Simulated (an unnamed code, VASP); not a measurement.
**One calculation of CoPdO2, two programs**

INCAR

```
SYSTEM = CoPdO2
PREC = Accurate ; ENCUT = 600
EDIFF = 1E-6 ; ISMEAR = 0
SIGMA = 0.05 ; LREAL = .False.
LASPH = .True. ; NELM = 200
ALGO = Normal ; ISIF = 2
LWAVE = .False. ; LCHARG = .False.
ISPIN = 2 ; MAGMOM = 3 3 2 2 0 0 0 0
LORBIT = 11 ; LMAXMIX = 4
LDAU = .True. ; LDAUTYPE = 2
LDAUL = 2 -1 -1 ; LDAUU = 3.3 0 0
LDAUJ = 0 0 0 ; LDAUPRINT = 1
GGA = PE ; NBANDS = 45
GGA_COMPAT = .False.
```

Contents of KPOINTS:

```
regular mesh
0
Gamma
  5 5 3
  0 0 0
```

POSCAR

```
CoPdO2
1.0
    1.4335266535      0.8276469993      5.9460299915
   -1.4335266535      0.8276469993      5.9460299915
    0.0000000000     -4.9658819958      0.0000000000
Co Pd O
2 2 4
Direct
    0.7500000000      0.7500000000      0.2500000000
    1.2500000000      1.2500000000      0.7500000000
    0.0000000000      0.0000000000      0.0000000000
    0.5000000000      0.5000000000      0.5000000000
    1.3315067156      1.3315067156      0.4438355718
    0.1684932844      0.1684932844      0.0561644281
    1.8315067156      1.8315067156      0.9438355718
    0.6684932844      0.6684932844      0.5561644282
```

Input for the unnamed code:

```yaml
crystal:
  lattice:
    - [1.4335266535, 0.8276469993, 5.9460299915]
    - [-1.4335266535, 0.8276469993, 5.9460299915]
    - [0.0, -4.9658819958, 0.0]
  atoms:
    - { symbol: Co, position: [0.75, 0.75, 0.25], spin: 3.0 }
    - { symbol: Pd, position: [0.0, 0.0, 0.0], spin: 2.0 }
    - { symbol: O, position: [1.3315067156, 1.3315067156, 0.4438355718] }
    - { symbol: O, position: [0.1684932844, 0.1684932844, 0.0561644281] }
    - { symbol: Co, position: [1.25, 1.25, 0.75], spin: 3.0 }
    - { symbol: Pd, position: [0.5, 0.5, 0.5], spin: 2.0 }
    - { symbol: O, position: [1.8315067156, 1.8315067156, 0.9438355718] }
    - { symbol: O, position: [0.6684932844, 0.6684932844, 0.5561644282] }
basis:
  ecutwfc: 420
  ecutrho_ratio: 4
kpoints:
  mp_grid: { grid: [5, 5, 3] }
hamiltonian:
  xc: pbe
  hubbard: { sites: [{ species: Co, l: d, u_eff: 3.3 }] }
scf:
  occupations: { method: gaussian, width: 0.05 }
output:
  forces: true
  stress: true
  eigenvalues: true
  populations: true
  hubbard: { sites: [{ species: Co, l: d }] }
magnetization:
  spin_polarized: true
```

Alike in both runs: task single point; functional PBE; k mesh 5 × 5 × 3; occupations gaussian, width 0.05 eV; collinear spin; Hubbard terms Co d U = 3.3 eV.

```csv
,VASP,unnamed code
version,VASP 6.6.1,unnamed code
potentials or method,"VASP PAW PBE potentials, release 64 (Co, Pd, O)","scalar-relativistic, plane waves, PAW"
plane-wave cutoff (eV),600,420
valence electrons in the cell,62,94
```

The unnamed code gave:

```
gap on the k mesh at the Fermi level (eV)                     : none
pressure (GPa)                                                : 0.2
rms of the force components (eV/Å)                            : 0.018
net moment per atom (μB)                                      : 0.03
size of the moment on the site where the two differ most (μB) : 0.00
```

Task: What did VASP give for the same quantities?

Result: gap on the k mesh at the Fermi level (eV): none; pressure (GPa): 18.6; rms of the force components (eV/Å): 0.726; net moment per atom (μB): 0.79; size of the moment on the site where the two differ most (μB): 2.88.

The net moments are unlike, so the other rows may belong to different states. Site moments also hang on the region over which each program counts them. The programs project onto different local orbitals, so the same U acts differently, and such runs can settle in different states. A gap of «none» marks a metal or a gap that the smearing closes. VASP's potentials hold 62 valence electrons a cell and the unnamed code's 94, so a difference there can come from the potentials and not from the codes. The unnamed code's warnings: filled band counts differ across k points, seeded moment not kept.

The k mesh is coarse, so the values compare programs but aren't converged.

Cost of the runs:

|  | unnamed code | VASP |
| --- | --- | --- |
| wall time | 161 s | not given |
| run on | 4 threads | 1 core |
| processor | Intel Xeon at 2.5 GHz (Skylake/Cascade Lake) | virtual AMD Turin |
| launch command | `dft run input.yaml --threads 4 --pin off --max-ram 10240MiB --backend cpu --events-out ev --progress --plain --runs-dir out` | `mpirun -np 1 vasp_std > vasp.out` |

Each run was timed once on a shared host, so it is rough. A run may also have computed things that aren't shown. The unnamed code was a development build. These times show the scale of the cost.
